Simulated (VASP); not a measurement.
A run of VASP 6.6.1 is set up as follows.

File INCAR:

```
  PREC = Accurate
  ENCUT = 520
  EDIFF = 1E-6
  ISMEAR = -1
  SIGMA = 0.05
  LREAL = Auto
  LASPH = T
  NELM = 150
  ALGO = Normal
  ISIF = 2
  LWAVE = F
  LCHARG = F
  ISPIN = 2
  MAGMOM = 0 0 0 0 0 0 0 0 0.06 0 0 0 0 0 0 0 0.18 0 0 0 0 0 0 0 0 0 0 0 0 0 0 0 0
  LORBIT = 11
  GGA = PS
  NBANDS = 92
```

The input KPOINTS:

```
regular mesh
0
Gamma
  1 1 1
```

The input POSCAR:

```
B17N16
1.0
   10.0400000000      0.0000000000      0.0000000000
   -5.0200000000      8.6948950000      0.0000000000
    0.0000000000      0.0000000000     11.0000000000
B N
17 16
Direct
    0.0001008550      0.0023835826      0.0868561818
    0.0006268147      0.2527538285      0.0843031818
    0.0001020489      0.5026025041      0.0861904545
   -0.0009698107      0.7519607770      0.0879770000
    0.2485079378      0.0017198598      0.0928452727
    0.2501231932      0.2524499721      0.0888995455
    0.2501247125      0.5025520147      0.0879732727
    0.2484854745      0.7516568055      0.0918920000
    0.5054516433      0.0051148404      0.1082934545
    0.5003727623      0.2533148474      0.0949016364
    0.5002211943      0.5025374084      0.0900654545
    0.5003681556      0.7519060322      0.0936114545
    0.7514507775      0.0034061366      0.0868757273
    0.7514534596      0.2529441701      0.0871155455
    0.7498603074      0.5022485033      0.0902090000
    0.7498539885      0.7524840726      0.0900063636
    0.4243343770      0.9630625787      0.2650363636
    0.1665874397      0.0857700984      0.0888530909
    0.1672805598      0.3360738686      0.0863960000
    0.1665917382      0.5857037952      0.0875460000
    0.1652634104      0.8350881753      0.0887042727
    0.4154517081      0.0855281174      0.0983627273
    0.4168922841      0.3358823770      0.0909570000
    0.4168935735      0.5858702146      0.0898265455
    0.4154485959      0.8347963949      0.0971435455
    0.6705316624      0.0877260737      0.0865066364
    0.6666361047      0.3354570699      0.0925904545
    0.6666295542      0.5857501442      0.0903974545
    0.6666191800      0.8360523043      0.0918245455
    0.9177631615      0.0861161636      0.0842379091
    0.9177578155      0.3365275831      0.0839922727
    0.9162208165      0.5854613540      0.0878179091
    0.9162177449      0.8356420635      0.0881556364
```

Potentials or basis: VASP PAW PBE potentials, release 64 (B, N).

Command:

```console
$ cat potpaw_PBE.64/B/POTCAR potpaw_PBE.64/N/POTCAR > POTCAR
$ mpirun -np 1 vasp_gam > vasp.out
```

**Question.** Predict the site moments.

**Answer.** B +0.00, -0.00, +0.08, +0.01, +0.31 (each value once); N +0.00, +0.04, +0.02, -0.00, +0.01 (each value once) μB.

**Question.** Estimate the band gap on the k mesh.

**Answer.** 1.02 eV.

**Question.** Predict the largest force.

**Answer.** 0.017 eV/Å.

**Question.** Predict the net moment.

**Answer.** 1.00 μB per cell.

Forces on the atoms (eV/Å):
```
B    0.001  0.000 -0.004
B    0.001  0.000  0.005
B   -0.001  0.000  0.001
B   -0.002 -0.002 -0.009
B    0.002  0.000 -0.015
B    0.002  0.001  0.002
B    0.001  0.000  0.007
B   -0.001  0.000 -0.007
B    0.006  0.008 -0.002
B    0.003  0.000 -0.005
B    0.002 -0.001  0.008
B    0.002 -0.001  0.008
B    0.000  0.000 -0.001
B   -0.003  0.003 -0.002
B    0.000 -0.001  0.004
B    0.002 -0.001  0.003
B   -0.009 -0.011 -0.005
N    0.000  0.000 -0.008
N   -0.001  0.001  0.008
N    0.001  0.001  0.001
N    0.001  0.000 -0.017
N   -0.001 -0.002 -0.011
N   -0.002  0.000  0.002
N   -0.001  0.002  0.011
N   -0.002  0.000  0.006
N   -0.003 -0.004 -0.002
N    0.001 -0.002  0.001
N    0.000  0.002  0.006
N   -0.003  0.002  0.006
N    0.000  0.000  0.005
N    0.001  0.000  0.006
N    0.002  0.001  0.000
N    0.000  0.001 -0.004
```

Caveat: the k points lie up to 0.72 Å⁻¹ apart; the PAW data sets were made with another functional, which shifts forces and pressure a little.

Time and hardware: the PBEsol single point behind this (33 atoms in its input) took 6.8 min (wall time) on one MPI rank of AMD EPYC 9R45 (Zen 5). The host was shared with other jobs.
